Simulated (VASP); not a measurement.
Write the native input for VASP 6.6.1 that does the following.

| Item | Value |
| --- | --- |
| Task | single point |
| Functional | PBE |
| Potentials or basis | VASP PAW PBE potentials, release 64 (Al, N) |
| Cutoff | 600 eV |
| k mesh | 14 × 14 × 14 |
| Occupations | gaussian, width 0.05 eV |
| Spin | no spin polarisation |
| Dipole correction | no |
| Further INCAR settings | ALGO = Normal; EDIFF = 1e-06; NBANDS = 11 |

The structure of AlN lies in POSCAR:

```
AlN
1.0
    0.0000000000      2.0352713008      2.0352713008
    2.0352713008      0.0000000000      2.0352713008
    2.0352713008      2.0352713008      0.0000000000
Al N
1 1
Direct
    0.0000000000      0.0000000000      0.0000000000
    0.5000000000      0.5000000000      0.5000000000
```

The input as run:

INCAR

```
SYSTEM = AlN
PREC = Accurate
ENCUT = 600
EDIFF = 1E-6
ISMEAR = 0
SIGMA = 0.05
LREAL = .False.
LASPH = .True.
NELM = 120
ALGO = Normal
ISIF = 2
LWAVE = .False.
LCHARG = .True.
GGA = PE
LELF = .True.
LVHAR = .True.
NBANDS = 11
GGA_COMPAT = .False.
```

KPOINTS

```
regular mesh
0
Gamma
  14 14 14
  0 0 0
```

Potentials or basis: VASP PAW PBE potentials, release 64 (Al, N).

Run with:

```sh
$ cat potpaw_PBE.64/Al/POTCAR potpaw_PBE.64/N/POTCAR > POTCAR
$ mpirun -np 1 vasp_std > vasp.out
```

It gave:

| Quantity | Value |
| --- | --- |
| Pressure | -0.4 GPa |
| Band gap on the k mesh | 4.41 eV (least direct gap 5.39 eV) |

Run time: 22 s on 1 thread of Intel Xeon 8259CL (shared host), peak memory 0.15 GiB.
